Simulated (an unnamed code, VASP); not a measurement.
One calculation of Al2O3, two programs

```xyz
10
Lattice="2.4009 1.3862 4.4684 -2.4009 1.3862 4.4684 0.0000 -2.7723 4.4684" Properties=species:S:1:pos:R:3 pbc="T T T"
Al    0.0000    0.0000    0.0000
Al    0.0000    0.0000    6.7027
Al    0.0000    0.0000    9.2933
Al    0.0000    0.0000    4.1120
O     0.6930   -1.2992    5.4717
O     1.4716   -0.0495    7.9336
O    -0.7786   -1.2497    7.9336
O     0.7786    1.2497    5.4717
O    -1.4716    0.0495    5.4717
O    -0.6930    1.2992    7.9336
```

Alike in both runs: functional r2SCAN; k mesh 6 × 6 × 6; occupations gaussian, width 0.02 eV; no spin polarisation.

The unnamed code relaxed the structure, and its values are those at the end. VASP's run is a single point on that final structure, the one shown.

```csv
,VASP,unnamed code
version,VASP 6.6.1,unnamed code
potentials or method,"VASP PAW PBE potentials, release 64 (Al, O)","scalar-relativistic, plane waves, PAW"
plane-wave cutoff (eV),660,500
valence electrons in the cell,48,48
```

The unnamed code gave:

| Quantity | Value |
| --- | --- |
| gap on the k mesh at the Fermi level (eV) | 6.90 |
| least direct gap on the mesh (eV) | 6.92 |
| pressure (GPa) | 0.0 |
| rms of the force components (eV/Å) | 0.001 |

Task: Estimate VASP's values.

Result: gap on the k mesh at the Fermi level (eV): 6.92; least direct gap on the mesh (eV): 6.93; pressure (GPa): -0.8; rms of the force components (eV/Å): 0.013.

VASP's potentials were made for PBE, not for r2SCAN. With one functional, cell and mesh, what is left measures potentials, basis and numerics.

Run times:

- unnamed code: 48 s of wall time on 2 threads of an Arm Neoverse V2, started by `dft run input.yaml --threads 2 --pin off --max-ram 5120MiB --backend cpu --events-out ev --progress --plain --runs-dir out`.

Each run was timed once on a shared host, so it is rough. The unnamed code's time covers its whole relaxation, of 6 steps. The unnamed code was a development build. These times show the scale of the cost.
